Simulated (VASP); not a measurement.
Input of a VASP 6.6.1 run:

Contents of INCAR:

```
PREC = Accurate ; ENCUT = 1350
EDIFF = 1E-6 ; ISMEAR = 0
SIGMA = 0.05 ; LREAL = F
LASPH = T ; NELM = 200
ALGO = Normal ; ISIF = 2
LWAVE = F ; LCHARG = T
LMAXMIX = 4 ; LDAU = T
LDAUTYPE = 2 ; LDAUL = -1 2 -1
LDAUU = 0 3 0 ; LDAUJ = 0 0 0
LDAUPRINT = 1 ; GGA = CA
LELF = T ; LVHAR = T
NBANDS = 30 ; GGA_COMPAT = F
```

KPOINTS

```
Automatic mesh
0
Gamma
  5 5 5
```

POSCAR

```
KVF3
1.0
    4.1310003900      0.0000000000      0.0000000000
    0.0000000000      4.1310003900      0.0000000000
    0.0000000000      0.0000000000      4.1310003900
K V F
1 1 3
Direct
    0.0000000000      0.0000000000      0.0000000000
    0.5000000000      0.5000000000      0.5000000000
    0.5000000000      0.5000000000      0.0000000000
    0.0000000000      0.5000000000      0.5000000000
    0.5000000000      0.0000000000      0.5000000000
```

Potentials or basis: VASP PAW LDA potentials, release 64 (K_sv, V_sv, F_h).

Command:

```bash
$ cat potpaw_LDA.64/K_sv/POTCAR potpaw_LDA.64/V_sv/POTCAR potpaw_LDA.64/F_h/POTCAR > POTCAR
$ mpirun -np 1 vasp_std > vasp.out
```

(1) Predict the band gap on the k mesh.

(2) Estimate the pressure.

Results:

(1) zero (an odd number of electrons rules out a gap without spin polarisation).

(2) -8.1 GPa.

Caveat: the cell stands under tension; an odd number of electrons without spin polarisation forces a metal; a magnetic or distorted state may lie lower; the run has no spin polarisation; U without spin polarisation on a metal has little footing.

Cost: the LDA+U single point behind this (5 atoms in its input) took 1.8 min of wall time on one MPI rank of Intel Xeon Platinum 8375C (Ice Lake). The host was shared, so the time is rough.
